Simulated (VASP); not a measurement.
# Ag (Fm-3m) in VASP: notebook

Runs on Ag. Level: PBE. Tasks: single point, relaxation of cell and atoms.

Everything below comes from runs of VASP 6.6.1. Logs are shortened: lines on timing, memory, paths and dates and some standing lists are left out, and cuts for length are marked.

## 1. The cell of the first run

It takes space group Fm-3m (No. 225, cubic). The conventional cell has a = 3.868 Å, b = 3.868 Å, c = 3.868 Å, α = 90.00°, β = 90.00°, γ = 90.00°. Ag (site symmetry m-3m) has 12 Ag at 2.74 Å within 3.6 Å.

## 2. Single point, PBE

INCAR reads:

```
ALGO     = Normal         # electronic algorithm
EDIFF    = 1E-6           # SCF threshold, eV
ENCUT    = 520            # plane-wave cutoff, eV
GGA      = PE             # functional
ISIF     = 2              # what is computed and relaxed
ISMEAR   = 0              # smearing method
LASPH    = True           # aspherical terms in the spheres
LCHARG   = False          # write CHGCAR
LREAL    = False          # projectors in reciprocal space
LWAVE    = False          # write WAVECAR
NBANDS   = 12             # bands
NELM     = 100            # most SCF steps
PREC     = Accurate       # precision mode
SIGMA    = 0.1            # smearing width, eV
```

KPOINTS reads:

```
k-points
0
Gamma
  8 8 8
```

POSCAR reads:

```
Ag
1.0
    0.0000000000      1.9341602429      1.9341602429
    1.9341602429      0.0000000000      1.9341602429
    1.9341602429      1.9341602429      0.0000000000
Ag
1
Direct
    0.0000000000      0.0000000000      0.0000000000
```

Potentials or basis: VASP PAW PBE potentials, release 64 (Ag).

On the command line:

```
$ cat potpaw_PBE.64/Ag/POTCAR > POTCAR
$ mpirun -np 1 vasp_std > vasp.out
```

OUTCAR:

```text
EDIFF = 1E-6
   ENCUT = 520
   GGA = PE
   ISIF = 2
   ISMEAR = 0
   LASPH = True
   LREAL = False
   NELM = 100
   PREC = Accurate

 ion  position               nearest neighbor table
   1  0.000  0.000  0.000-

  LATTYP: Found a face centered cubic cell.
 ALAT       =     3.8683204858

  Lattice vectors:

 A1 = (   0.0000000000,   1.9341602429,   1.9341602429)
 A2 = (   1.9341602429,   0.0000000000,   1.9341602429)
 A3 = (   1.9341602429,   1.9341602429,   0.0000000000)

Analysis of symmetry for initial positions (statically):
=====================================================================
 Subroutine PRICEL returns:
 Original cell was already a primitive cell.

 Routine SETGRP: Setting up the symmetry group for a
 face centered cubic supercell.

 Subroutine GETGRP returns: Found 48 space group operations
 (whereof 48 operations were pure point group operations)
 out of a pool of 48 trial point group operations.

The static configuration has the point symmetry O_h .

Analysis of symmetry for dynamics (positions and initial velocities):
=====================================================================
 Subroutine PRICEL returns:
 Original cell was already a primitive cell.

 Routine SETGRP: Setting up the symmetry group for a
 face centered cubic supercell.

 Subroutine GETGRP returns: Found 48 space group operations
 (whereof 48 operations were pure point group operations)
 out of a pool of 48 trial point group operations.

The dynamic configuration has the point symmetry O_h .

 Subroutine INISYM returns: Found 48 space group operations
 (whereof 48 operations are pure point group operations),
 and found     1 'primitive' translations

----------------------------------------------------------------------------------------

                                     Primitive cell

  volume of cell :      14.4713

  direct lattice vectors                    reciprocal lattice vectors
     0.000000000  1.934160243  1.934160243    -0.258510122  0.258510122  0.258510122
     1.934160243  0.000000000  1.934160243     0.258510122 -0.258510122  0.258510122
     1.934160243  1.934160243  0.000000000     0.258510122  0.258510122 -0.258510122

  length of vectors
     2.735315647  2.735315647  2.735315647     0.447752665  0.447752665  0.447752665

  position of ions in fractional coordinates (direct lattice)
     0.000000000  0.000000000  0.000000000

  ion indices of the primitive-cell ions
   primitive index   ion index
                 1           1

----------------------------------------------------------------------------------------
[... 75 lines left out ...]
   NFREE  =      0    steps in history (QN), initial steepest desc. (CG)
   ISIF   =      2    stress and relaxation
   ISYM   =      2    0-nonsym 1-usesym 2-fastsym
   POTIM  = 0.5000    time-step for ionic-motion
   TEBEG  =    0.0;   TEEND  =   0.0 temperature during run
   PSTRESS=    0.0 pullay stress
   NELECT =      11.0000    total number of electrons
   NUPDOWN=      -1.0000    fix difference up-down
   EMIN   =  10.00;   EMAX   =-10.00  energy-range for DOS
   EFERMI =   0.00;   METHOD = LEGACY
   ISMEAR =     0;   SIGMA  =   0.10  broadening in eV -4-tet -1-fermi 0-gaus
   EFERMI_NEDOS =   21; number of points for ismear=-14 and -15
   IALGO  =     38    algorithm
   IMIX   =      4    mixing-type and parameters
     AMIX     =   0.40;   BMIX     =  1.00
     AMIX_MAG =   1.60;   BMIX_MAG =  1.00
  volume/ion in A,a.u.               =      14.47        97.66
  Fermi-wavevector in a.u.,A,eV,Ry     =   1.494067  2.823376 30.371399  2.232235
  Thomas-Fermi vector in A             =   2.606387
   LORBIT       =      0    0 simple, 1 ext, 2 COOP (PROOUT), +10 PAW based schemes
   GGA     = PE    functional components
   LHFCALC =     F    Hartree Fock is set to
   AEXX    =    0.0000 exact exchange contribution
   IVDW    =     0    specifies the selected vdW correction
   LEPSILON=     F    determine dielectric tensor
   LRPA    =     F    only Hartree local field effects (RPA)
 non-spin polarized calculation
 Gauss-broadening in eV      SIGMA  =   0.10
  energy-cutoff  :      520.00
  volume of cell :       14.47
 maximum number of plane-waves:       399
   NGX = 11   NGY = 11   NGZ = 11

 number of electron      11.0000005 magnetization

 Free energy of the ion-electron system (eV)
  ---------------------------------------------------
  ext. energy  EPLUGINS =         0.00000000
  ---------------------------------------------------
  free energy    TOTEN  =        -2.38905612 eV

  energy without entropy =       -2.38602189  energy(sigma->0) =       -2.38753900

 E-fermi :  10.8879     XC(G=0): -13.2160

 val. band max:       10.8133131695   @ k =   0.5000   0.2500   0.1250
 cond. band min:      11.1794842670   @ k =   0.5000   0.1250   0.0000
 fundamental gap:      0.3661710976
 Fermi energy:        10.8878729854

 k-point     1 :       0.0000    0.0000    0.0000
  band No.  band energies     occupation
      1       1.8765      2.00000
      2       5.4619      2.00000
      3       5.4619      2.00000
      4       5.4619      2.00000
      5       6.8433      2.00000
      6       6.8433      2.00000
      7      27.2081      0.00000
      8      31.7695      0.00000
      9      31.7695      0.00000
     10      31.7695      0.00000
     11      37.0440      0.00000
     12      39.5053      0.00000
[... 331 lines left out ...]
 k-point    24 :      -0.3750    0.2500    0.1250
  band No.  band energies     occupation
      1       4.2179      2.00000
      2       4.8220      2.00000
      3       5.9551      2.00000
      4       6.2377      2.00000
      5       7.7939      2.00000
      6      13.4529      0.00000
      7      15.8007      0.00000
      8      24.6757      0.00000
      9      24.8933      0.00000
     10      30.7674      0.00000
     11      36.2928      0.00000
     12      40.2872      0.00000

 [... further k-points ...]
[... 5 lines left out ...]
  --------------------------------------------------------------------------------------
  -------------------------------------------------------------------------------------
  Total        3.2010752      3.2010752      3.2010752      0.0000000      0.0000000     -0.0000000
  in kB      354.4044067    354.4044067    354.4044067      0.0000000      0.0000000     -0.0000000
  external PRESSURE =     354.4044067 kB  Pullay stress =       0.0000000 kB

 VOLUME and BASIS-vectors are now :
 -----------------------------------------------------------------------------
  energy-cutoff  :      520.00
  volume of cell :       14.47
      direct lattice vectors                 reciprocal lattice vectors
     0.000000000  1.934160243  1.934160243    -0.258510122  0.258510122  0.258510122
     1.934160243  0.000000000  1.934160243     0.258510122 -0.258510122  0.258510122
     1.934160243  1.934160243  0.000000000     0.258510122  0.258510122 -0.258510122

 POSITION                                       TOTAL-FORCE (eV/Angst)
 -----------------------------------------------------------------------------------
      0.00000      0.00000      0.00000         0.000000      0.000000     -0.000000
 -----------------------------------------------------------------------------------
    total drift:                               -0.000000     -0.000000     -0.000000

  FREE ENERGIE OF THE ION-ELECTRON SYSTEM (eV)
  ---------------------------------------------------
  free  energy   TOTEN  =        -2.3890561183 eV

  energy  without entropy=       -2.3860218897  energy(sigma->0) =       -2.38753900
```

OSZICAR:

```text
N       E                     dE             d eps       ncg     rms          rms(c)
DAV:   1     0.541360485068E+02    0.54136E+02   -0.55076E+03   696   0.851E+02
DAV:   2    -0.176922407976E+01   -0.55905E+02   -0.53209E+02   824   0.207E+02
DAV:   3    -0.267344982564E+01   -0.90423E+00   -0.90376E+00   824   0.264E+01
DAV:   4    -0.267627768645E+01   -0.28279E-02   -0.28276E-02   816   0.157E+00
DAV:   5    -0.267629598210E+01   -0.18296E-04   -0.18296E-04   800   0.110E-01    0.852E+00
DAV:   6    -0.241239563153E+01    0.26390E+00   -0.84313E-01   796   0.855E+00    0.513E+00
DAV:   7    -0.239355159599E+01    0.18844E-01   -0.28236E-02   792   0.157E+00    0.250E+00
DAV:   8    -0.238904626646E+01    0.45053E-02   -0.96187E-04   788   0.262E-01    0.138E-01
DAV:   9    -0.238905244941E+01   -0.61829E-05   -0.96166E-06   808   0.279E-02    0.294E-02
DAV:  10    -0.238905652945E+01   -0.40800E-05   -0.35003E-06   792   0.154E-02    0.544E-03
DAV:  11    -0.238905611834E+01    0.41111E-06   -0.87390E-08   432   0.255E-03
   1 F= -.23890561E+01 E0= -.23875390E+01  d E =-.303423E-02
```

stdout:

```text
POSCAR found type information on POSCAR Ag
 POSCAR found :  1 types and       1 ions
 scaLAPACK will be used
 LDA part: xc-table for (Slater+PW92), standard interpolation
 POSCAR, INCAR and KPOINTS ok, starting setup
 FFT: planning ... GRIDC
 FFT: planning ... GRID_SOFT
 FFT: planning ... GRID
 WAVECAR not read
 entering main loop
```

Run time: 3.2 s. Hardware: 1 thread of AMD EPYC 9R45 (Zen 5), shared host; peak memory 0.09 GiB.

What came out:

* Free energy: -2.3891 eV
* Pressure: 35.4 GPa

[end of part 1 of 3]
